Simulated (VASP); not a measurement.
Here is a VASP 6.6.1 calculation.

The input INCAR:

```
SYSTEM = InSb
ALGO = Normal
EDIFF = 1E-6
ENCUT = 500
GGA = PE
GGA_COMPAT = .False.
ISIF = 2
ISMEAR = 0
LASPH = .True.
LCHARG = .False.
LREAL = .False.
LWAVE = .False.
NBANDS = 16
NELM = 120
PREC = Accurate
SIGMA = 0.01
```

KPOINTS

```
k-points
0
Gamma
  10 10 10
  0 0 0
```

POSCAR

```
InSb
1.0
    0.0000000000      3.3009795943      3.3672399780
    3.3009795943      0.0000000000      3.3672399780
    3.3009795943      3.3009795943      0.0000000000
In Sb
1 1
Direct
    0.0000000000      0.0000000000      0.0000000000
    0.2500000000      0.2500000000      0.2500000000
```

Potentials or basis: VASP PAW PBE potentials, release 64 (In_d, Sb).

Run with:

```console
$ cat potpaw_PBE.64/In_d/POTCAR potpaw_PBE.64/Sb/POTCAR > POTCAR
$ mpirun -np 1 vasp_std > vasp.out
```

Task: What does it give for the band gap on the k mesh?

Result: Zero (filled and empty bands touch).

Task: Predict the pressure.

Result: -0.2 GPa.

Stress tensor (GPa, compression positive):
```
-0.02  0.00  0.00
 0.00 -0.02  0.00
 0.00  0.00 -0.56
```

Caveat: semilocal functionals underestimate gaps, and a narrow one can read as zero; spin-orbit coupling is left out, which moves the levels of the heavy elements.

Time and hardware: the PBE single point behind this (2 atoms in its input) took 3.2 min of wall time on one MPI rank of Intel Xeon 8259CL. The host was shared, so the time is rough.
